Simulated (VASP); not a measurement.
Set up this calculation in VASP 6.6.1, as the native input.

- Task: relaxation of cell and atoms
- Functional: PBE
- Potentials or basis: VASP PAW PBE potentials, release 64 (Se)
- Cutoff: 600 eV
- k mesh: 12 × 12 × 12
- Occupations: fermi-dirac, width 0.05 eV
- Spin: no spin polarisation
- Target pressure: 8.6 GPa
- Dipole correction: no
- Further INCAR settings: ALGO = Normal; EDIFF = 1e-06; IBRION = 2; EDIFFG = -0.005; NSW = 32; ISIF = 3

The structure of Se lies in POSCAR:

```
Se
1.0
    1.9376029308     -1.1186755737      3.1629334957
    0.0000000000      2.2373511474      3.1629334957
   -1.9376029308     -1.1186755737      3.1629334957
Se
2
Direct
    0.2499991808      0.2499991808      0.2499991808
   -0.2499991808     -0.2499991808     -0.2499991808
```

This isn't the form of Se at room conditions, which is trigonal, of chains.

One way to write it, as run:

INCAR

```
SYSTEM = Se
PREC = Accurate ; ENCUT = 600
EDIFF = 1E-6 ; ISMEAR = -1
SIGMA = 0.05 ; LREAL = .FALSE.
LASPH = .TRUE. ; NELM = 100
ALGO = Normal ; ISIF = 3
LWAVE = .FALSE. ; LCHARG = .FALSE.
GGA = PE ; IBRION = 2
NSW = 32 ; EDIFFG = -0.005
PSTRESS = 86.0
```

KPOINTS

```
Automatic mesh
0
G
  12 12 12
  0 0 0
```

Potentials or basis: VASP PAW PBE potentials, release 64 (Se).

Launch:

```sh
$ cat potpaw_PBE.64/Se/POTCAR > POTCAR
$ mpirun -np 1 vasp_std > vasp.out
```

It gave:

* Relaxed volume: 20.58 Å³/atom
* Relaxed cell: a = 3.875 Å, b = 3.875 Å, c = 3.875 Å, α = 60.02°, β = 60.02°, γ = 60.02°
* Space group after relaxing (to 0.1 Å): Pm-3m (No. 221)
* Energy change on relaxing (the run minimises the enthalpy): -0.7 meV/atom
* Ionic steps: 3
* Pressure after relaxing: 8.6 GPa
* Band gap on the k mesh: zero (bands 6 and 7 overlap by 4.65 eV)

Caveat: the cell is relaxed towards a set pressure, so the run minimises the enthalpy, not the energy.

Run time: 68 s on 1 thread of Intel(R) Xeon(R) Platinum 8259CL CPU @ 2.50GHz (Skylake/Cascade Lake), with other jobs on the host, peak memory 0.24 GiB.
